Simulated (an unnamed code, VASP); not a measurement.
**Two plane-wave programs on Si7C**

```xyz
8
Lattice="0.0000 -2.5990 -2.5990 2.5990 5.1980 -2.5990 5.1980 -2.5990 2.5990" Properties=species:S:1:pos:R:3 pbc="T T T"
C     2.5990    0.0000   -2.5990
Si    2.5990   -2.5990    0.0000
Si    5.1980    0.0000    0.0000
Si    0.0000    0.0000    0.0000
Si    6.4975   -1.2995   -1.2995
Si    1.2995   -1.2995   -1.2995
Si    3.8985    1.2995   -1.2995
Si    3.8985   -1.2995    1.2995
```

Alike in both runs: task relaxation of cell and atoms; functional PBEsol; k mesh 6 × 6 × 4; occupations gaussian, width 0.1 eV; no spin polarisation.

|  | VASP | unnamed code |
| --- | --- | --- |
| version | VASP 6.6.1 | unnamed code |
| potentials or method | VASP PAW PBE potentials, release 64 (C, Si) | scalar-relativistic, plane waves, PAW |
| plane-wave cutoff (eV) | 600 | 420 |
| valence electrons in the cell | 32 | 32 |

```tsv
	VASP	unnamed code	unnamed code less VASP
gap on the k mesh at the Fermi level, each at its own relaxed structure (eV)	none	none	-
relaxed volume (Å³/atom)	17.21	17.17	-0.035
relaxed length of the cell vector where the two differ most in proportion (Å)	6.340	6.334	-0.0066
```

VASP's potentials were made for PBE, not for PBEsol, and the unnamed code warns of the same on its side. A gap of «none» marks a metal or a gap that the smearing closes.

Run times:

- unnamed code: 20 s of wall time on 4 threads of an Intel Xeon Platinum 8488C (Sapphire Rapids), started by `dft run input.yaml --threads 4 --pin off --max-ram 12288MiB --backend cpu --events-out ev --progress --plain --runs-dir out`.

Each time is that of a single run on a shared host, so it is rough. The unnamed code's time covers its whole relaxation, of 7 steps. The unnamed code was a development build. These times show the scale of the cost.
